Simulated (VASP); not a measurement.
Wanted: the native input for a VASP 6.6.1 run.

```
Task                   : single point
Functional             : PBE
Potentials or basis    : VASP PAW PBE potentials, release 64 (Na_pv, La, Mn_pv, Mo_sv, O)
Cutoff                 : 520 eV
k mesh                 : 11 × 11 × 11
Occupations            : fermi-dirac, width 0.05 eV
Spin                   : collinear spin, ferromagnetic start
Starting moments       : [0.0, 0.0, 4.0, 1.0, 0.0, 0.0, 0.0, 0.0, 0.0, 0.0] μB
Dipole correction      : no
Further INCAR settings : ALGO = Normal; EDIFF = 1e-06; NBANDS = 56
```

The structure of NaLaMnMoO6 lies in POSCAR:

```
NaLaMnMoO6
1.0
   -2.7229400000      2.7229400000      3.8988900000
    2.7229400000     -2.7229400000      3.8988900000
    2.7229400000      2.7229400000     -3.8988900000
Na La Mn Mo O
1 1 1 1 6
Direct
    0.2500000000      0.7500000000      0.5000000000
    0.7500000000      0.2500000000      0.5000000000
    0.5000000000      0.5000000000      0.0000000000
    0.0000000000      0.0000000000      0.0000000000
    0.2076600000      0.2960700000      0.5037100000
    0.2960500000      0.7923400000      0.0884100000
    0.7923600000      0.7039500000      0.4962900000
    0.7039300000      0.2076400000      0.9115900000
    0.2519400000      0.2519400000      0.0000000000
    0.7480600000      0.7480600000      0.0000000000
```

One way to write it, as run:

INCAR

```
SYSTEM = NaLaMnMoO6
PREC = Accurate
ENCUT = 520
EDIFF = 1E-6
ISMEAR = -1
SIGMA = 0.05
LREAL = .False.
LASPH = .True.
NELM = 150
ALGO = Normal
ISIF = 2
LWAVE = .False.
LCHARG = .True.
ISPIN = 2
MAGMOM = 0 0 4 1 0 0 0 0 0 0
LORBIT = 11
LMAXMIX = 6
GGA = PE
LVHAR = .True.
NBANDS = 56
KPAR = 4
```

KPOINTS

```
regular mesh
0
Gamma
  11 11 11
  0 0 0
```

Potentials or basis: VASP PAW PBE potentials, release 64 (Na_pv, La, Mn_pv, Mo_sv, O).

Run with:

```console
$ cat potpaw_PBE.64/Na_pv/POTCAR potpaw_PBE.64/La/POTCAR potpaw_PBE.64/Mn_pv/POTCAR potpaw_PBE.64/Mo_sv/POTCAR potpaw_PBE.64/O/POTCAR > POTCAR
$ mpirun -np 4 vasp_std > vasp.out
```

It gave:

```json
{
 "Pressure": "0.4 GPa",
 "Largest force": "0.061 eV/Å",
 "Net moment": "-1.90 μB per cell",
 "Site moments": "Na -0.00; La +0.02; Mn -2.44; Mo +0.59; O -0.01 μB",
 "Valence electrons inside the program's atomic spheres": "Na 6.02; La 8.47; Mn 11.67; Mo 12.36; O 5.03"
}
```

Caveat: a cell with one magnetic atom can't hold antiferromagnetic order, which such compounds often take.

Run time: 16 min on 4 MPI ranks on Intel(R) Xeon(R) 6975P-C (Granite Rapids), on a shared host, peak memory 1.8 GiB a rank.
